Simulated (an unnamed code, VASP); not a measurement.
# Two plane-wave programs on Zr4ScO

File INCAR:

```
ALGO = Normal
EDIFF = 1E-7
EDIFFG = -0.04
ENCUT = 600
GGA = PE
GGA_COMPAT = F
IBRION = 2
ISIF = 3
ISMEAR = 0
LASPH = T
LCHARG = F
LREAL = F
LWAVE = F
NELM = 120
NELMIN = 4
NSW = 90
PREC = Accurate
SIGMA = 0.1
```

Contents of KPOINTS:

```
k-points
0
Gamma
  4 4 4
```

File POSCAR:

```
Zr4ScO
1.0
    0.0000000000      3.5239688600      3.5239688600
    3.5239688600      0.0000000000      3.5239688600
    3.5239688600      3.5239688600      0.0000000000
Zr Sc O
4 1 1
Direct
    0.1219371000      0.6260209700      0.6260209700
    0.6260209700      0.1219371000      0.6260209700
    0.6260209700      0.6260209700      0.1219371000
    0.6260209700      0.6260209700      0.6260209700
    0.2500000000      0.2500000000      0.2500000000
    0.0000000000      0.0000000000      0.0000000000
```

Input for the unnamed code:

```yaml
crystal:
  lattice:
    - [0.0, 3.52396886, 3.52396886]
    - [3.52396886, 0.0, 3.52396886]
    - [3.52396886, 3.52396886, 0.0]
  atoms:
    - { symbol: Zr, position: [0.1219371, 0.62602097, 0.62602097] }
    - { symbol: Zr, position: [0.62602097, 0.1219371, 0.62602097] }
    - { symbol: Zr, position: [0.62602097, 0.62602097, 0.1219371] }
    - { symbol: Zr, position: [0.62602097, 0.62602097, 0.62602097] }
    - { symbol: Sc, position: [0.25, 0.25, 0.25] }
    - { symbol: O, position: [0.0, 0.0, 0.0] }
basis:
  ecutwfc: 420
kpoints:
  mp_grid: { grid: [4, 4, 4] }
hamiltonian:
  xc: pbe
scf:
  occupations: { method: gaussian, width: 0.1 }
  lower_state_search: "off"
output:
  forces: true
  stress: true
  eigenvalues: true
relax:
  adjacent_minimum: "off"
  f_tol: 0.04
  max_steps: 70
  cell: { stress_tol: 0.4 }
```

Change from the starting cell: species swapped into the NdInCu4 type (F-43m, No. 216).

Alike in both runs: task relaxation of cell and atoms; functional PBE; k mesh 4 × 4 × 4; occupations gaussian, width 0.1 eV; no spin polarisation.

|  | VASP | unnamed code |
| --- | --- | --- |
| version | VASP 6.6.1 | unnamed code |
| potentials or method | VASP PAW PBE potentials, release 64 (Zr_sv, Sc_sv, O), cutoff 600 eV | scalar-relativistic, plane waves, PAW |
| valence electrons in the cell | 65 | 65 |

|  | VASP | unnamed code | unnamed code less VASP |
| --- | --- | --- | --- |
| gap on the k mesh at the Fermi level, each at its own relaxed structure (eV) | none | none | - |
| relaxed volume (Å³/atom) | 22.41 | 22.41 | -0.002 |
| relaxed cell length with the largest relative difference (Å) | 5.751 | 5.751 | -0.0002 |

A gap of «none» marks a metal or a gap that the smearing closes.

The k mesh is coarse, so the values compare programs but aren't converged. Noted on VASP's run: the volume moved by over 15 %.

Run times:

- unnamed code: 22 s of wall time on 1 thread of an Intel Xeon 6975P-C (Granite Rapids), started by `dft run input.yaml --threads 1 --pin off --max-ram 2560MiB --backend cpu --events-out ev --progress --plain --runs-dir out`.

Each time is that of a single run on a shared host, so it is rough. The unnamed code's time covers its whole relaxation, of 10 steps. The unnamed code was a development build.
